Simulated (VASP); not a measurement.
# Mo in VASP: single point with r2SCAN+rVV10

Aim: the single point of Mo with r2SCAN+rVV10.

Program: VASP 6.6.1. These are calculated values, not measurements. Logs are shortened: lines on timing, memory, paths and dates and some standing lists are left out, and cuts for length are marked.

## (1) The cell of the first run

The cell holds a slab with vacuum, 4 atoms: a = 3.237 Å, b = 3.237 Å, c = 25.666 Å, α = 90.00°, β = 90.00°, γ = 90.00°.

## (2) Single point, r2SCAN+rVV10

POSCAR

```
Mo
1.0
    3.2368591754      0.0000000000      0.0000000000
    0.0000000000      3.2368591754      0.0000000000
    0.0000000000      0.0000000000     25.6664128780
Mo
4
Direct
    0.0000000000      0.0000000000      0.5790289094
    0.5000000000      0.5000000000      0.6331241991
    1.0000000000      0.0000000000      0.6985876866
    0.5000000000      0.5000000000      0.7486693648
```

INCAR.step1

```
SYSTEM = Mo
PREC = Accurate
ENCUT = 440
ISMEAR = 1
SIGMA = 0.1
LREAL = .FALSE.
LASPH = .TRUE.
NELM = 120
LDIPOL = .TRUE.
IDIPOL = 3
DIPOL = 0.5 0.5 0.665
NBANDS = 36
GGA = PE
ALGO = Normal
EDIFF = 1E-5
LWAVE = .TRUE.
LCHARG = .FALSE.
GGA_COMPAT = .FALSE.
NELMDL = -8
```

INCAR.step2

```
SYSTEM = Mo
PREC = Accurate
ENCUT = 440
EDIFF = 1E-6
ISMEAR = 1
SIGMA = 0.1
LREAL = .FALSE.
LASPH = .TRUE.
NELM = 120
ALGO = Normal
ISIF = 2
LWAVE = .FALSE.
LCHARG = .FALSE.
LDIPOL = .TRUE.
IDIPOL = 3
DIPOL = 0.5 0.5 0.665
METAGGA = R2SCAN
LMIXTAU = .TRUE.
LUSE_VDW = .TRUE.
IVDW_NL = 2
BPARAM = 11.95
CPARAM = 0.0093
NBANDS = 36
ISTART = 1
GGA_COMPAT = .FALSE.
```

KPOINTS

```
Automatic mesh
0
G
  12 12 1
  0 0 0
```

Potentials or basis: VASP PAW PBE potentials, release 64 (Mo_sv).

Command:

```console
> cat potpaw_PBE.64/Mo_sv/POTCAR > POTCAR
> cp INCAR.step1 INCAR
> mpirun -np 1 vasp_std > vasp.out
> cp INCAR.step2 INCAR
> mpirun -np 1 vasp_std > vasp.out
```

OUTCAR:

```text
SYSTEM = Mo
   PREC = Accurate
   ENCUT = 440
   EDIFF = 1E-6
   ISMEAR = 1
   LREAL = .FALSE.
   LASPH = .TRUE.
   NELM = 120
   ISIF = 2
   METAGGA = R2SCAN
   IVDW_NL = 2
   BPARAM = 11.95
   ISTART = 1

 ion  position               nearest neighbor table
   1  0.000  0.000  0.579-   2 2.68   2 2.68   2 2.68   2 2.68   3 3.07
   2  0.500  0.500  0.633-   1 2.68   1 2.68   1 2.68   1 2.68   3 2.84   3 2.84   3 2.84   3 2.84
                             4 2.97
   3  0.000  0.000  0.699-   4 2.63   4 2.63   4 2.63   4 2.63   2 2.84   2 2.84   2 2.84   2 2.84
                             1 3.07
   4  0.500  0.500  0.749-   3 2.63   3 2.63   3 2.63   3 2.63   2 2.97

  LATTYP: Found a simple tetragonal cell.
 ALAT       =     3.2368591754
 C/A-ratio  =     7.9294190718

  Lattice vectors:

 A1 = (   3.2368591754,   0.0000000000,   0.0000000000)
 A2 = (   0.0000000000,   3.2368591754,   0.0000000000)
 A3 = (   0.0000000000,   0.0000000000,  25.6664128780)

Analysis of symmetry for initial positions (statically):
=====================================================================
 Subroutine PRICEL returns:
 Original cell was already a primitive cell.

 Routine SETGRP: Setting up the symmetry group for a
 simple tetragonal supercell.

 Subroutine GETGRP returns: Found  8 space group operations
 (whereof  8 operations were pure point group operations)
 out of a pool of 16 trial point group operations.

The static configuration has the point symmetry C_4v.

Analysis of symmetry for dynamics (positions and initial velocities):
=====================================================================
 Subroutine PRICEL returns:
 Original cell was already a primitive cell.

 Routine SETGRP: Setting up the symmetry group for a
 simple tetragonal supercell.

 Subroutine GETGRP returns: Found  8 space group operations
 (whereof  8 operations were pure point group operations)
 out of a pool of 16 trial point group operations.

The dynamic configuration has the point symmetry C_4v.

 Subroutine INISYM returns: Found  8 space group operations
 (whereof  8 operations are pure point group operations),
 and found     1 'primitive' translations

----------------------------------------------------------------------------------------

                                     Primitive cell

  volume of cell :     268.9136

  direct lattice vectors                    reciprocal lattice vectors
     3.236859175  0.000000000  0.000000000     0.308941460  0.000000000  0.000000000
     0.000000000  3.236859175  0.000000000     0.000000000  0.308941460  0.000000000
     0.000000000  0.000000000 25.666412878     0.000000000  0.000000000  0.038961424

  length of vectors
     3.236859175  3.236859175 25.666412878     0.308941460  0.308941460  0.038961424

  position of ions in fractional coordinates (direct lattice)
     0.000000000  0.000000000  0.579028909
     0.500000000  0.500000000  0.633124199
     0.000000000  0.000000000  0.698587687
     0.500000000  0.500000000  0.748669365

  ion indices of the primitive-cell ions
   primitive index   ion index
                 1           1
                 2           2
                 3           3
                 4           4

----------------------------------------------------------------------------------------

 KPOINTS: Automatic mesh

Automatic generation of k-mesh.
 Grid dimensions read from file:
 generate k-points for:   12   12    1

 Generating k-lattice:

  Cartesian coordinates                     Fractional coordinates (reciprocal lattice)
     0.025745122  0.000000000  0.000000000     0.083333333  0.000000000  0.000000000
     0.000000000  0.025745122  0.000000000     0.000000000  0.083333333  0.000000000
     0.000000000  0.000000000  0.038961424     0.000000000  0.000000000  1.000000000

  Length of vectors
     0.025745122  0.025745122  0.038961424

  Shift w.r.t. Gamma in fractional coordinates (k-lattice)
     0.000000000  0.000000000  0.000000000

 Subroutine IBZKPT returns following result:
 ===========================================

 Found     28 irreducible k-points:

 Following reciprocal coordinates:
            Coordinates               Weight
  0.000000  0.000000  0.000000      1.000000
  0.083333  0.000000  0.000000      4.000000
  0.166667  0.000000  0.000000      4.000000
  0.250000  0.000000  0.000000      4.000000
  0.333333  0.000000  0.000000      4.000000
  0.416667  0.000000  0.000000      4.000000
[... 16 lines left out ...]
  0.333333  0.333333  0.000000      4.000000
  0.416667  0.333333  0.000000      8.000000
 [... further k-points ...]
   k-points           NKPTS =     28   k-points in BZ     NKDIM =     28   number of bands    NBANDS=     36
   number of dos      NEDOS =    301   number of ions     NIONS =      4
   total plane-waves  NPLWV = 103680
   dimension x,y,z NGX =    24 NGY =   24 NGZ =  180
   dimension x,y,z NGXF=    48 NGYF=   48 NGZF=  360
   ions per type =               4
   NGX,Y,Z   is equivalent  to a cutoff of  12.33, 12.33, 11.66 a.u.
   NGXF,Y,Z  is equivalent  to a cutoff of  24.65, 24.65, 23.32 a.u.
 SYSTEM =  Mo
   PREC   = accura    normal or accurate (medium, high low for compatibility)
   ISTART =      1    job   : 0-new  1-cont  2-samecut
   ICHARG =      0    charge: 1-file 2-atom 10-const
   ISPIN  =      1    spin polarized calculation?
   LNONCOLLINEAR =      F non collinear calculations
   LSORBIT =      F    spin-orbit coupling
   LASPH  =      T    aspherical Exc in radial PAW
   ENCUT  =  440.0 eV  32.34 Ry    5.69 a.u.   5.54  5.54 43.90*2*pi/ulx,y,z
   NELM   =    120;   NELMIN=  2; NELMDL=  0     # of ELM steps
   EDIFF  = 0.1E-05   stopping-criterion for ELM
   LREAL  =      F    real-space projection
   EDIFFG = 0.1E-04   stopping-criterion for IOM
   NSW    =      0    number of steps for IOM
   IBRION =     -1    ionic relax: 0-MD 1-quasi-New 2-CG
   NFREE  =      0    steps in history (QN), initial steepest desc. (CG)
   ISIF   =      2    stress and relaxation
   ISYM   =      2    0-nonsym 1-usesym 2-fastsym
   POTIM  = 0.5000    time-step for ionic-motion
   TEBEG  =    0.0;   TEEND  =   0.0 temperature during run
   PSTRESS=    0.0 pullay stress
   NELECT =      56.0000    total number of electrons
   NUPDOWN=      -1.0000    fix difference up-down
   EMIN   =  10.00;   EMAX   =-10.00  energy-range for DOS
   EFERMI =   0.00;   METHOD = LEGACY
   ISMEAR =     1;   SIGMA  =   0.10  broadening in eV -4-tet -1-fermi 0-gaus
   EFERMI_NEDOS =   21; number of points for ismear=-14 and -15
   IALGO  =     38    algorithm
   IMIX   =      4    mixing-type and parameters
     AMIX     =   0.40;   BMIX     =  1.00
     AMIX_MAG =   1.60;   BMIX_MAG =  1.00
  volume/ion in A,a.u.               =      67.23       453.68
  Fermi-wavevector in a.u.,A,eV,Ry     =   0.970361  1.833716 12.811247  0.941600
  Thomas-Fermi vector in A             =   2.100490
   LORBIT       =      0    0 simple, 1 ext, 2 COOP (PROOUT), +10 PAW based schemes
   METAGGA = R2SCAN    functional components
   LHFCALC =     F    Hartree Fock is set to
   AEXX    =    0.0000 exact exchange contribution
   IVDW_NL    =     2    kernel type
   BPARAM     =11.9500
   IVDW    =     0    specifies the selected vdW correction
   LEPSILON=     F    determine dielectric tensor
   LRPA    =     F    only Hartree local field effects (RPA)
 non-spin polarized calculation
 Methfessel and Paxton  Order N= 1 SIGMA  =   0.10
  energy-cutoff  :      440.00
  volume of cell :      268.91
 maximum number of plane-waves:      5703
 NGX is ok and might be reduce to    24

 dipolmoment           0.000000      0.000000     -0.000256 electrons x Angstroem

 number of electron      55.9999994 magnetization

 dipolmoment           0.000000      0.000000      0.005842 electrons x Angstroem

 Free energy of the ion-electron system (eV)
  ---------------------------------------------------
  ext. energy  EPLUGINS =         0.00000000
  ---------------------------------------------------
  free energy    TOTEN  =       -98.43657684 eV

  energy without entropy =      -98.43232205  energy(sigma->0) =      -98.43515858

 E-fermi :  -0.0385     XC(G=0):  -4.2919

 val. band max:       -0.0485667732   @ k =   0.0000   0.0000   0.0000
 cond. band min:      -0.0378286490   @ k =   0.0000   0.0000   0.0000
 fundamental gap:      0.0107381242
 Fermi energy:        -0.0384736131

 k-point     1 :       0.0000    0.0000    0.0000
  band No.  band energies     occupation
      1     -62.9159      2.00000
      2     -62.7763      2.00000
      3     -62.4683      2.00000
      4     -62.3745      2.00000
      5     -36.4407      2.00000
      6     -36.4407      2.00000
[... 28 lines left out ...]
     35       2.2141      0.00000
     36       2.7030      0.00000

 k-point     2 :       0.0833    0.0000    0.0000
  band No.  band energies     occupation
      1     -62.9085      2.00000
      2     -62.7721      2.00000
      3     -62.4715      2.00000
      4     -62.3791      2.00000
      5     -36.4790      2.00000
      6     -36.4243      2.00000
[... 28 lines left out ...]
     35       2.1296      0.00000
     36       2.3107      0.00000

 k-point     3 :       0.1667    0.0000    0.0000
  band No.  band energies     occupation
      1     -62.8871      2.00000
      2     -62.7603      2.00000
      3     -62.4807      2.00000
      4     -62.3922      2.00000
      5     -36.5534      2.00000
      6     -36.4814      2.00000
[... 28 lines left out ...]
     35       2.1821      0.00000
     36       2.2810      0.00000
[... 742 lines left out ...]
 k-point    23 :       0.3333    0.3333    0.0000
  band No.  band energies     occupation
      1     -62.7668      2.00000
      2     -62.7141      2.00000
      3     -62.5170      2.00000
      4     -62.4434      2.00000
      5     -36.7262      2.00000
      6     -36.6179      2.00000
[... 28 lines left out ...]
     35       2.5976      0.00000
     36       2.7427      0.00000

 k-point    24 :       0.4167    0.3333    0.0000
  band No.  band energies     occupation
      1     -62.7509      2.00000
      2     -62.7136      2.00000
      3     -62.5185      2.00000
      4     -62.4462      2.00000
      5     -36.7547      2.00000
      6     -36.6874      2.00000
[... 28 lines left out ...]
     35       2.5444      0.00000
     36       2.7638      0.00000

 [... further k-points ...]

------------------------ aborting loop because EDIFF is reached ----------------------------------------

 vacuum level on the upper side and lower side of the slab       (xc-potential included)         0.083        -0.015

  FORCE on cell =-STRESS in cart. coord.  units (eV):
  Direction    XX          YY          ZZ          XY          YZ          ZX
  --------------------------------------------------------------------------------------
  -------------------------------------------------------------------------------------
  Total       -8.1510997     -8.1510997     -2.2167250      0.0000000      0.0000000      0.0000000
  in kB      -48.5639500    -48.5639500    -13.2071655      0.0000000      0.0000000      0.0000000
  external PRESSURE =     -36.7783552 kB  Pullay stress =       0.0000000 kB

 VOLUME and BASIS-vectors are now :
 -----------------------------------------------------------------------------
  energy-cutoff  :      440.00
  volume of cell :      268.91
      direct lattice vectors                 reciprocal lattice vectors
     3.236859175  0.000000000  0.000000000     0.308941460  0.000000000  0.000000000
     0.000000000  3.236859175  0.000000000     0.000000000  0.308941460  0.000000000
     0.000000000  0.000000000 25.666412878     0.000000000  0.000000000  0.038961424

 POSITION                                       TOTAL-FORCE (eV/Angst)
 -----------------------------------------------------------------------------------
      0.00000      0.00000     14.86160         0.000000      0.000000      1.361642
      1.61843      1.61843     16.25003         0.000000      0.000000     -1.318249
      0.00000      0.00000     17.93024        -0.000000      0.000000      0.053438
      1.61843      1.61843     19.21566         0.000000     -0.000000     -0.096831
 -----------------------------------------------------------------------------------
    total drift:                                0.000000      0.000000     -0.000171

  FREE ENERGIE OF THE ION-ELECTRON SYSTEM (eV)
  ---------------------------------------------------
  free  energy   TOTEN  =       -98.4365768371 eV

  energy  without entropy=      -98.4323220550  energy(sigma->0) =      -98.43515858

 vacuum level on the upper side and lower side of the slab         3.913         3.815
```

Wall time 38 min (1 thread of Oxide Virtual Turin-like, shared host); peak memory 0.76 GiB.

Results:

```yaml
Free_energy: -98.4366 eV
Largest_force: 1.362 eV/Å
Band_gap_on_the_k_mesh: zero (bands 28 and 29 overlap by 1.58 eV)
```

Forces on the atoms (eV/Å):
```
Mo   0.000  0.000  1.362
Mo   0.000  0.000 -1.318
Mo   0.000  0.000  0.053
Mo   0.000  0.000 -0.097
```

Levels at points of the mesh, in eV from the Fermi level:
| k point | band 24 | band 25 | band 26 | band 27 | band 28 | band 29 | band 30 | band 31 | band 32 | band 33 |
| --- | --- | --- | --- | --- | --- | --- | --- | --- | --- | --- |
| (0.00, 0.00, 0.00) | -0.86 | -0.86 | -0.37 | -0.37 | -0.27 | -0.01 | 0.00 | 0.19 | 0.69 | 0.69 |
| (0.50, 0.00, 0.00) | -2.19 | -1.19 | -1.12 | -0.11 | -0.08 | 1.09 | 1.35 | 1.84 | 2.01 | 2.56 |
| (0.50, 0.50, 0.00) | -2.06 | -1.20 | -1.20 | 1.27 | 1.33 | 1.33 | 1.44 | 2.17 | 2.41 | 2.55 |

Caveat: the PAW data sets were made with another functional, which shifts forces and pressure a little.
